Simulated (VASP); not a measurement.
Input of a VASP 6.6.1 run:

The input INCAR:

```
PREC = Accurate
ENCUT = 1340
EDIFF = 1E-6
ISMEAR = 0
SIGMA = 0.05
LREAL = F
LASPH = T
NELM = 120
ALGO = Normal
ISIF = 2
LWAVE = F
LCHARG = F
NBANDS = 25
GGA_COMPAT = F
```

The input KPOINTS:

```
regular mesh
0
Gamma
  6 6 10
```

The input POSCAR:

```
SiO2
1.0
    4.1050974334      0.0000000000      0.0000000000
    0.0000000000      4.1050974334      0.0000000000
    0.0000000000      0.0000000000      2.7266057153
Si O
2 4
Direct
    0.5000000000      0.5000000000      0.5000000000
    0.0000000000      0.0000000000      0.0000000000
    0.6944252994      0.6944252994      0.0000000000
    0.1944252994      0.8055747006      0.5000000000
    0.3055747006      0.3055747006      0.0000000000
    0.8055747006      0.1944252994      0.5000000000
```

Potentials or basis: VASP PAW LDA potentials, release 64 (Si, O_h).

Command:

```sh
$ cat potpaw_LDA.64/Si/POTCAR potpaw_LDA.64/O_h/POTCAR > POTCAR
$ mpirun -np 1 vasp_std > vasp.out
```

Task: What does it give for the largest force?

Result: 0.203 eV/Å.

Task: Predict the pressure.

Result: -0.8 GPa.

Stress tensor (GPa, compression positive):
```
  4.71   0.00   0.00
  0.00   4.71   0.00
  0.00   0.00 -11.71
```

Caveat: the stress differs along the axes, from -12 to 5 GPa.

Cost: the LDA single point behind this (6 atoms in its input) took 3.2 min on one MPI rank of AMD EPYC 7R43 (Zen 3). The host was shared with other jobs.
